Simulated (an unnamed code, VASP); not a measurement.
**Two plane-wave programs on VSeS3**

```
V Se S
1.0
     4.55710    0.00000    0.00000
     0.00000    4.55710    0.00000
     0.00000    0.00000    4.55710
V Se S
1 1 3
Direct
  0.00000 0.00000 0.00000
  0.50000 0.50000 0.50000
  0.50000 0.00000 0.00000
  0.00000 0.50000 0.00000
  0.00000 0.00000 0.50000
```

Change from the starting cell: species swapped into the BaSnO3 type (Pm-3m, No. 221).

Alike in both runs: functional PBE; k mesh 8 × 8 × 8; occupations gaussian, width 0.1 eV; no spin polarisation.

The unnamed code relaxed the structure, and its values are those at the end. VASP's run is a single point on that final structure, the one shown.

```csv
,VASP,unnamed code
version,VASP 6.6.1,unnamed code
potentials or method,"VASP PAW PBE potentials, release 64 (V_sv, Se, S)","scalar-relativistic, plane waves, PAW"
plane-wave cutoff (eV),500,420
valence electrons in the cell,37,47
```

|  | VASP | unnamed code | unnamed code less VASP |
| --- | --- | --- | --- |
| gap on the k mesh at the Fermi level (eV) | none | none | - |
| pressure (GPa) | 0.0 | 0.0 | +0.04 |

A gap of «none» marks a metal or a gap that the smearing closes. VASP's potentials hold 37 valence electrons a cell and the unnamed code's 47, so a difference there can come from the potentials and not from the codes.

Time and hardware:

|  | unnamed code | VASP |
| --- | --- | --- |
| wall time | 25 s | not given |
| run on | 1 thread | 1 core |
| processor | Arm Neoverse V1 | Intel Xeon 8259CL |
| launch command | `dft run input.yaml --threads 1 --pin off --max-ram 2560MiB --backend cpu --events-out ev --progress --plain --runs-dir out` | `mpirun -np 1 vasp_std > vasp.out` |

Each run was timed once on a host shared with other jobs, which can slow it. The unnamed code's time covers its whole relaxation, of 4 steps. The unnamed code was a development build.
